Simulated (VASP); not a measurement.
# S (P6_3/mmc) in VASP: a series of runs

Runs on S. Level: PBEsol. Tasks: single point.

Everything below comes from runs of VASP 6.6.1. Logs are shortened: lines on timing, memory, paths and dates and some standing lists are left out, and cuts for length are marked.

**1. The cell of the first run**

It takes space group P6_3/mmc (No. 194, hexagonal). The conventional cell has a = 2.910 Å, b = 2.910 Å, c = 3.404 Å, α = 90.00°, β = 90.00°, γ = 120.00°. S (site symmetry -6m2) has 12 S at 2.39 to 2.91 Å within 3.2 Å.

This isn't the form of S at room conditions, which is orthorhombic, of S8 rings.

**2. Single point, PBEsol (12.48 Å³/atom)**

INCAR reads:

```
PREC = Accurate ; ENCUT = 500
EDIFF = 1E-6 ; ISMEAR = -1
SIGMA = 0.05 ; LREAL = F
LASPH = T ; NELM = 120
ALGO = Normal ; ISIF = 2
LWAVE = F ; LCHARG = T
GGA = PS ; LELF = T
LVHAR = T ; NBANDS = 13
GGA_COMPAT = F
```

KPOINTS reads:

```
regular mesh
0
Gamma
  15 15 8
```

POSCAR reads:

```
S
1.0
    2.9096148912      0.0000000000      0.0000000000
   -1.4548074456      2.5198004110      0.0000000000
    0.0000000000      0.0000000000      3.4042730558
S
2
Direct
    0.3333333333      0.6666666667      0.2500000000
    0.6666666667      0.3333333333      0.7500000000
```

Potentials or basis: VASP PAW PBE potentials, release 64 (S).

Command:

```
$ cat potpaw_PBE.64/S/POTCAR > POTCAR
$ mpirun -np 1 vasp_std > vasp.out
```

OUTCAR:

```text
PREC = Accurate
   ENCUT = 500
   EDIFF = 1E-6
   ISMEAR = -1
   LREAL = F
   LASPH = T
   NELM = 120
   ISIF = 2
   GGA = PS

 ion  position               nearest neighbor table
   1  0.333  0.667  0.250-   2 2.39   2 2.39   2 2.39   2 2.39   2 2.39   2 2.39
   2  0.667  0.333  0.750-   1 2.39   1 2.39   1 2.39   1 2.39   1 2.39   1 2.39

  LATTYP: Found a hexagonal cell.
 ALAT       =     2.9096148912
 C/A-ratio  =     1.1700081224

  Lattice vectors:

 A1 = (   2.9096148912,   0.0000000000,   0.0000000000)
 A2 = (  -1.4548074456,   2.5198004110,   0.0000000000)
 A3 = (   0.0000000000,   0.0000000000,   3.4042730558)

Analysis of symmetry for initial positions (statically):
=====================================================================
 Subroutine PRICEL returns:
 Original cell was already a primitive cell.

 Routine SETGRP: Setting up the symmetry group for a
 hexagonal supercell.

 Subroutine GETGRP returns: Found 24 space group operations
 (whereof 12 operations were pure point group operations)
 out of a pool of 24 trial point group operations.

The static configuration has the point symmetry D_3d.
 The point group associated with its full space group is D_6h.

Analysis of symmetry for dynamics (positions and initial velocities):
=====================================================================
 Subroutine PRICEL returns:
 Original cell was already a primitive cell.

 Routine SETGRP: Setting up the symmetry group for a
 hexagonal supercell.

 Subroutine GETGRP returns: Found 24 space group operations
 (whereof 12 operations were pure point group operations)
 out of a pool of 24 trial point group operations.

The dynamic configuration has the point symmetry D_3d.
 The point group associated with its full space group is D_6h.

 Subroutine INISYM returns: Found 24 space group operations
 (whereof 12 operations are pure point group operations),
 and found     1 'primitive' translations

----------------------------------------------------------------------------------------

                                     Primitive cell

  volume of cell :      24.9589

  direct lattice vectors                    reciprocal lattice vectors
     2.909614891  0.000000000  0.000000000     0.343688095  0.198428414  0.000000000
    -1.454807446  2.519800411  0.000000000     0.000000000  0.396856829  0.000000000
     0.000000000  0.000000000  3.404273056     0.000000000  0.000000000  0.293748470

[... 86 lines left out ...]
   NSW    =      0    number of steps for IOM
   IBRION =     -1    ionic relax: 0-MD 1-quasi-New 2-CG
   NFREE  =      0    steps in history (QN), initial steepest desc. (CG)
   ISIF   =      2    stress and relaxation
   ISYM   =      2    0-nonsym 1-usesym 2-fastsym
   POTIM  = 0.5000    time-step for ionic-motion
   TEBEG  =    0.0;   TEEND  =   0.0 temperature during run
   PSTRESS=    0.0 pullay stress
   NELECT =      12.0000    total number of electrons
   NUPDOWN=      -1.0000    fix difference up-down
   EMIN   =  10.00;   EMAX   =-10.00  energy-range for DOS
   EFERMI =   0.00;   METHOD = LEGACY
   ISMEAR =    -1;   SIGMA  =   0.05  broadening in eV -4-tet -1-fermi 0-gaus
   EFERMI_NEDOS =   21; number of points for ismear=-14 and -15
   IALGO  =     38    algorithm
   IMIX   =      4    mixing-type and parameters
     AMIX     =   0.40;   BMIX     =  1.00
     AMIX_MAG =   1.60;   BMIX_MAG =  1.00
  volume/ion in A,a.u.               =      12.48        84.22
  Fermi-wavevector in a.u.,A,eV,Ry     =   1.282507  2.423588 22.379208  1.644825
  Thomas-Fermi vector in A             =   2.414815
   LORBIT       =      0    0 simple, 1 ext, 2 COOP (PROOUT), +10 PAW based schemes
   GGA     = PS    functional components
   LHFCALC =     F    Hartree Fock is set to
   AEXX    =    0.0000 exact exchange contribution
   IVDW    =     0    specifies the selected vdW correction
   LEPSILON=     F    determine dielectric tensor
   LRPA    =     F    only Hartree local field effects (RPA)
 non-spin polarized calculation
  energy-cutoff  :      500.00
  volume of cell :       24.96
 maximum number of plane-waves:       648
 NGX is ok and might be reduce to    24

 number of electron      12.0000000 magnetization

 Free energy of the ion-electron system (eV)
  ---------------------------------------------------
  ext. energy  EPLUGINS =         0.00000000
  ---------------------------------------------------
  free energy    TOTEN  =        -6.91643410 eV

  energy without entropy =       -6.90949484  energy(sigma->0) =       -6.91296447

 E-fermi :  11.7683     XC(G=0): -12.3477

 val. band max:       11.7418017370   @ k =   0.1333  -0.0000   0.2500
 cond. band min:      11.7813723947   @ k =   0.3333   0.1333   0.2500
 fundamental gap:      0.0395706577
 Fermi energy:        11.7682640461

 k-point     1 :       0.0000    0.0000    0.0000
  band No.  band energies     occupation
      1      -8.5014      2.00000
      2       2.4640      2.00000
      3       3.1496      2.00000
      4       9.5831      2.00000
      5       9.5831      2.00000
      6      13.3517      0.00000
      7      13.3517      0.00000
      8      15.5653      0.00000
      9      17.7166      0.00000
     10      22.0648      0.00000
     11      22.6665      0.00000
     12      22.6665      0.00000
     13      23.6466      0.00000
[... 354 lines left out ...]
  band No.  band energies     occupation
      1      -3.9253      2.00000
      2      -2.1331      2.00000
      3       3.3746      2.00000
      4       7.2740      2.00000
      5       8.6468      2.00000
      6       9.2727      2.00000
      7      10.0789      2.00000
      8      13.2582      0.00000
      9      17.1839      0.00000
     10      17.3516      0.00000
     11      24.1277      0.00000
     12      24.2691      0.00000
     13      27.2991      0.00000

 [... further k-points ...]
[... 5 lines left out ...]
  --------------------------------------------------------------------------------------
  -------------------------------------------------------------------------------------
  Total        4.9963319      4.9963319      5.0237263     -0.0000000     -0.0000000     -0.0000000
  in kB      320.7272196    320.7272196    322.4857378     -0.0000000     -0.0000000     -0.0000000
  external PRESSURE =     321.3133923 kB  Pullay stress =       0.0000000 kB

 VOLUME and BASIS-vectors are now :
 -----------------------------------------------------------------------------
  energy-cutoff  :      500.00
  volume of cell :       24.96
      direct lattice vectors                 reciprocal lattice vectors
     2.909614891  0.000000000  0.000000000     0.343688095  0.198428414  0.000000000
    -1.454807446  2.519800411  0.000000000     0.000000000  0.396856829  0.000000000
     0.000000000  0.000000000  3.404273056     0.000000000  0.000000000  0.293748470

 POSITION                                       TOTAL-FORCE (eV/Angst)
 -----------------------------------------------------------------------------------
     -0.00000      1.67987      0.85107         0.000000     -0.000000      0.000000
      1.45481      0.83993      2.55320        -0.000000      0.000000      0.000000
 -----------------------------------------------------------------------------------
    total drift:                               -0.000000      0.000000      0.000000

  FREE ENERGIE OF THE ION-ELECTRON SYSTEM (eV)
  ---------------------------------------------------
  free  energy   TOTEN  =        -6.9164340971 eV

  energy  without entropy=       -6.9094948357  energy(sigma->0) =       -6.91296447
```

OSZICAR:

```text
N       E                     dE             d eps       ncg     rms          rms(c)
DAV:   1     0.414658621619E+02    0.41466E+02   -0.58502E+03  3526   0.821E+02
DAV:   2    -0.511478181266E+01   -0.46581E+02   -0.44016E+02  4885   0.149E+02
DAV:   3    -0.691028172133E+01   -0.17955E+01   -0.17862E+01  4558   0.289E+01
DAV:   4    -0.692072867567E+01   -0.10447E-01   -0.10443E-01  4142   0.268E+00
DAV:   5    -0.692080730623E+01   -0.78631E-04   -0.78629E-04  4710   0.225E-01    0.217E+01
DAV:   6    -0.691770478013E+01    0.31025E-02   -0.10977E-03  4253   0.248E-01    0.130E+01
DAV:   7    -0.691642188646E+01    0.12829E-02   -0.25443E-03  4428   0.382E-01    0.764E-02
DAV:   8    -0.691643223711E+01   -0.10351E-04   -0.12501E-04  4425   0.816E-02    0.405E-02
DAV:   9    -0.691643407344E+01   -0.18363E-05   -0.56247E-06  4520   0.170E-02    0.996E-03
DAV:  10    -0.691643409709E+01   -0.23655E-07   -0.12621E-07  2690   0.284E-03
   1 F= -.69164341E+01 E0= -.69129645E+01  d E =-.693926E-02
```

Run time: 20 s. Hardware: 1 thread of Intel Xeon 8481C, shared host; peak memory 0.16 GiB.

Results:

- Free energy: -6.9164 eV
- Pressure: 32.1 GPa
- Band gap on the k mesh: zero (bands 6 and 7 overlap by 3.61 eV)

Stress tensor (GPa, compression positive):
```
32.07  0.00  0.00
 0.00 32.07  0.00
 0.00  0.00 32.25
```

Caveat: the cell stands under pressure; the PAW data sets were made with another functional, which shifts forces and pressure a little.

**3. Single point, PBEsol**

This run uses another cell than the first one, of 6.88 Å³/atom.

INCAR reads:

```
SYSTEM = S
  PREC = Accurate
  ENCUT = 500
  EDIFF = 1E-6
  ISMEAR = -1
  SIGMA = 0.05
  LREAL = .False.
  LASPH = .True.
  NELM = 120
  ALGO = Normal
  ISIF = 2
  LWAVE = .False.
  LCHARG = .True.
  GGA = PS
  LELF = .True.
  LVHAR = .True.
  NBANDS = 13
  GGA_COMPAT = .False.
```

KPOINTS reads:

```
regular mesh
0
Gamma
  15 15 8
  0 0 0
```

POSCAR reads:

```
S
1.0
    2.2709562048      0.0000000000      0.0000000000
   -1.1354781024      1.9667057642      0.0000000000
    0.0000000000      0.0000000000      3.0807165658
S
2
Direct
    0.3333333333      0.6666666667      0.2500000000
    0.6666666667      0.3333333333      0.7500000000
```

Potentials or basis: VASP PAW PBE potentials, release 64 (S).

Command:

```
$ cat potpaw_PBE.64/S/POTCAR > POTCAR
$ mpirun -np 1 vasp_std > vasp.out
```

Run time: 22 s. Hardware: 1 thread of Intel Xeon 8481C, shared host; peak memory 0.13 GiB.

It converged, with:

```yaml
Free_energy: 2.0817 eV
Pressure: 328.7 GPa
Band_gap_on_the_k_mesh: zero (bands 6 and 7 overlap by 10.05 eV)
```

Stress tensor (GPa, compression positive):
```
328.89   0.00   0.00
  0.00 328.89   0.00
  0.00   0.00 328.27
```

Levels at points of the mesh, in eV from the Fermi level:
```
           k point  band 3  band 4  band 5  band 6  band 7  band 8  band 9  band 10
(0.00, 0.00, 0.00)  -14.01    0.76    0.76    4.40    4.40    9.05   12.39    13.93
(0.00, 0.00, 0.50)    1.63    1.63    3.76    3.76    3.76    3.76    8.52     8.52
```

Caveat: the cell stands under pressure; the PAW data sets were made with another functional, which shifts forces and pressure a little.

(Continued in part 2 of 2.)

The gap in the log of VASP goes by the Fermi energy; the results here count the filled bands.